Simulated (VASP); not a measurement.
**V2Br: relaxation of cell and atoms with PBE**

Crystal: V2Br.

```xyz
3
Lattice="3.8168 0.0000 0.0000 -1.9084 3.3055 0.0000 0.0000 0.0000 4.1212" Properties=species:S:1:pos:R:3 pbc="T T T"
V     0.0000    2.2037    2.0606
V     1.9084    1.1018    2.0606
Br    0.0000    0.0000    0.0000
```

```
Program                : VASP 6.6.1
Task                   : relaxation of cell and atoms
Functional             : PBE
Potentials or basis    : VASP PAW PBE potentials, release 64 (V_sv, Br)
Cutoff                 : 600 eV
k mesh                 : 6 × 6 × 4
Occupations            : gaussian, width 0.1 eV
Spin                   : no spin polarisation
Dipole correction      : no
Further INCAR settings : ALGO = Normal; EDIFF = 1e-06; IBRION = 2; EDIFFG = -0.04; NSW = 90; ISIF = 3
```

| Property | Result |
| --- | --- |
| Relaxed volume | 16.23 Å³/atom |
| Relaxed cell | a = 4.378 Å, b = 4.378 Å, c = 2.933 Å, α = 90.00°, β = 90.00°, γ = 120.00° |
| Space group after relaxing (to 0.1 Å) | P6/mmm (No. 191) |
| Pressure after relaxing | -0.2 GPa |
| Band gap on the k mesh | zero (an odd number of electrons rules out a gap without spin polarisation) |

Stress tensor (GPa, compression positive):
```
-0.35  0.00  0.00
 0.00 -0.35  0.00
 0.00  0.00  0.25
```

Final structure:
```cif
data_structure
_symmetry_space_group_name_H-M 'P 1'
_symmetry_Int_Tables_number 1
_cell_length_a 4.3782
_cell_length_b 4.3782
_cell_length_c 2.9327
_cell_angle_alpha 90.000
_cell_angle_beta 90.000
_cell_angle_gamma 120.000
_cell_volume 48.68
loop_
_atom_site_label
_atom_site_type_symbol
_atom_site_fract_x
_atom_site_fract_y
_atom_site_fract_z
_atom_site_occupancy
V1 V 0.33333 0.66667 0.50000 1
V2 V 0.66667 0.33333 0.50000 1
Br1 Br 0.00000 0.00000 0.00000 1
```

Levels at points of the mesh, in eV from the Fermi level:
```tsv
k point	band 13	band 14	band 15	band 16	band 17	band 18	band 19	band 20
(0.00, 0.00, 0.00)	-2.09	-1.53	-0.62	-0.61	-0.61	0.44	0.44	1.90
(0.50, 0.00, 0.00)	-2.48	-1.29	-1.09	-1.03	0.14	1.12	1.41	1.44
(0.00, 0.00, 0.50)	-2.04	-2.04	-0.82	-0.82	0.15	0.15	0.26	0.69
(0.50, 0.00, 0.50)	-1.80	-1.25	-1.07	-0.96	0.47	0.95	0.97	1.90
```

Wall time 7.6 min on 1 thread of Intel Xeon 8259CL (shared host), peak memory 0.2 GiB.

Caveat: the k points lie up to 0.54 Å⁻¹ apart in the final cell, too coarse for converged energies and pressures of a metal; a cell axis changed by over 15 % at a fixed basis, so the end point is rough; the run has no spin polarisation.
